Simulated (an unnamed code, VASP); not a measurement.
BaTe in VASP and in the unnamed code

```xyz
2
Lattice="0.0000 3.9680 3.9680 3.9680 0.0000 3.9680 3.9680 3.9680 0.0000" Properties=species:S:1:pos:R:3 pbc="T T T"
Ba    0.0000    0.0000    0.0000
Te    1.9840    1.9840    1.9840
```

Change from the starting cell: volume scaled by 1.04, crystal datasets.

Alike in both runs: task electric field gradients; functional PBE; k mesh 11 × 11 × 11; occupations fermi-dirac, width 0.05 eV; no spin polarisation.

|  | VASP | unnamed code |
| --- | --- | --- |
| version | VASP 6.6.1 | unnamed code |
| potentials or method | VASP PAW PBE potentials, release 64 (Ba_sv, Te), cutoff 520 eV | all-electron PAW with datasets made for the crystal, scalar-relativistic |

|  | VASP | unnamed code | unnamed code less VASP |
| --- | --- | --- | --- |
| gap on the k mesh at the Fermi level (eV) | 2.53 | 2.52 | -0.009 |
| pressure (GPa) | -0.5 | -0.7 | -0.18 |

The unnamed code ran all-electron here, and VASP with PAW potentials.

Neither program's run includes spin-orbit coupling.
